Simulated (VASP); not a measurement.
**N: single point with PBEsol**

The system is N.

```
N
1.0
    -4.62582    0.00000    0.00000
    -2.31291   -4.00607    0.00000
     0.00000    0.00000   14.02250
N
8
Cartesian
  -2.3129 -1.3354 2.3028
  -2.3129 -1.3354 9.3140
  -2.3129 -1.3354 1.2029
  -2.3129 -1.3354 8.2141
  -4.6258 -2.6707 5.8084
  -4.6258 -2.6707 12.8196
  -4.6258 -2.6707 4.7085
  -4.6258 -2.6707 11.7197
```

- Program: VASP 6.6.1
- Task: single point
- Functional: PBEsol
- Potentials or basis: VASP PAW PBE potentials, release 64 (N)
- Cutoff: 520 eV
- k mesh: 6 × 6 × 2
- Occupations: gaussian, width 0.05 eV
- Spin: no spin polarisation
- Dipole correction: no
- Further INCAR settings: ALGO = Normal; EDIFF = 1e-06; NBANDS = 30

```json
{"Pressure": "1.6 GPa", "Largest force": "1.884 eV/Å", "Band gap on the k mesh": "7.32 eV"}
```

Forces in eV/Å, atoms in the order of the input:
```
N    0.000  0.000  1.884
N    0.000  0.000  1.884
N    0.000  0.000 -1.884
N    0.000  0.000 -1.884
N    0.000  0.000  1.884
N    0.000  0.000  1.884
N    0.000  0.000 -1.884
N    0.000  0.000 -1.884
```

Stress tensor (GPa, compression positive):
```
-0.11  0.00  0.00
 0.00 -0.11  0.00
 0.00  0.00  4.89
```

Levels at points of the mesh, in eV from the valence-band top:
```
           k point  band 16  band 17  band 18  band 19  band 20  band 21  band 22  band 23  band 24  band 25
(0.00, 0.00, 0.00)    -1.74    -0.75    -0.35    -0.35     0.00     7.80     7.80     8.01     8.01     8.01
(0.50, 0.00, 0.00)    -1.74    -0.42    -0.32    -0.32    -0.18     7.45     7.59     7.72     7.72     7.95
(0.00, 0.00, 0.50)    -1.75    -0.63    -0.63    -0.10    -0.10     7.86     7.86     7.86     7.86     8.17
(0.50, 0.00, 0.50)    -1.76    -0.39    -0.39    -0.22    -0.22     7.53     7.53     7.69     7.69     7.92
```

Wall time 2.2 min on 1 thread of Intel(R) Xeon(R) Platinum 8259CL CPU @ 2.50GHz (Skylake/Cascade Lake), with other jobs on the host, peak memory 0.37 GiB.

Caveat: the standard files for N, O and F lose accuracy on very short bonds; this functional lacks dispersion, which holds the molecules together, so the pressure and a relaxed volume are unreliable; the PAW data sets were made with another functional, which shifts forces and pressure a little. A k mesh can miss the band edges.
